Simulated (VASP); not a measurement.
Input of a VASP 6.6.1 run:

INCAR

```
SYSTEM = Si
ALGO = Normal
EDIFF = 1E-6
ENCUT = 400
GGA = PE
GGA_COMPAT = .FALSE.
ISIF = 2
ISMEAR = 0
LASPH = .TRUE.
LCHARG = .FALSE.
LREAL = .FALSE.
LWAVE = .FALSE.
NBANDS = 48
NELM = 120
PREC = Accurate
SIGMA = 0.02
```

Contents of KPOINTS:

```
k-points
0
G
  2 2 2
  0 0 0
```

File POSCAR:

```
Si
1.0
    0.0000000000      5.4300000000      5.4300000000
    5.4300000000      0.0000000000      5.4300000000
    5.4300000000      5.4300000000      0.0000000000
Si
17
Direct
    0.0178391344      0.0184965930     -0.0342698895
    0.1310515654      0.1316123389      0.1137165746
   -0.0261016575     -0.0256023941      0.4807922652
    0.1007675875      0.1012362799      0.6081314917
    0.0027360958      0.5029077348      0.0076486188
    0.1314956722      0.6247155617      0.1295179558
    0.0193811234      0.4591989871      0.5228695212
    0.1326124309      0.6070695212      0.6362975138
    0.5023533149      0.0032483425      0.0076347145
    0.6241363720      0.1320520258      0.1294903315
    0.4587313076      0.0198550645      0.5228151013
    0.6065682320      0.1330837017      0.6362800184
    0.5066406998      0.5072000000      0.0121440147
    0.6313010129      0.6318096685      0.1350625230
    0.5037190608      0.5041822284      0.5064034070
    0.6243856354      0.6248200737      0.6372802947
    0.8373091160      0.8378065378      0.3444789134
```

Potentials or basis: VASP PAW PBE potentials, release 64 (Si).

The run is started by

```bash
$ cat potpaw_PBE.64/Si/POTCAR > POTCAR
$ mpirun -np 1 vasp_std > vasp.out
```

(1) Estimate the band gap on the k mesh.

(2) What does it give for the largest force?

(3) Predict the pressure.

Results:

(1) zero (bands 34 and 35 overlap by 0.11 eV).

(2) 0.047 eV/Å.

(3) 4.3 GPa.

Caveat: the k points lie up to 0.50 Å⁻¹ apart.

Time and hardware: the PBE single point behind this (17 atoms in its input) took 2.5 min (wall time) on one MPI rank of Intel Xeon 8481C. The host was shared with other jobs, which can slow a run.
